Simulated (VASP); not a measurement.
Input of a VASP 6.6.1 run:

File INCAR:

```
SYSTEM = Al
PREC = Accurate
ENCUT = 500
EDIFF = 1E-6
ISMEAR = 0
SIGMA = 0.15
LREAL = .FALSE.
LASPH = .TRUE.
NELM = 120
ALGO = Normal
ISIF = 2
LWAVE = .FALSE.
LCHARG = .FALSE.
GGA = PS
NBANDS = 10
GGA_COMPAT = .FALSE.
```

The input KPOINTS:

```
regular mesh
0
G
  10 10 10
  0 0 0
```

Contents of POSCAR:

```
Al
1.0
    0.0000000000     -3.2128780077      0.0000000000
   -3.2128780077      0.0000000000      0.0000000000
    0.0000000000      0.0000000000     -3.2128780077
Al
2
Direct
    0.3671653262      0.4722553433      0.6371866472
    0.1328346738      0.0277446567     -0.1371866472
```

Potentials or basis: VASP PAW PBE potentials, release 64 (Al).

Run with:

```bash
$ cat potpaw_PBE.64/Al/POTCAR > POTCAR
$ mpirun -np 1 vasp_std > vasp.out
```

What does it give for the band gap on the k mesh?

Zero (bands 3 and 4 overlap by 6.84 eV).

Predict the pressure.

59.1 GPa.

What does it give for the largest force?

15.676 eV/Å.

Stress tensor (GPa, compression positive):
```
132.05  28.91 -27.99
 28.91  24.00 -35.25
-27.99 -35.25  21.18
```

Caveat: the stress differs along the axes, from 21 to 132 GPa; the PAW data sets were made with another functional, which shifts forces and pressure a little.

Timing: the PBEsol single point behind this (2 atoms in its input) took 47 s (wall time) on one MPI rank of Intel Xeon (Emerald Rapids). The host was shared with other jobs, which can slow a run.
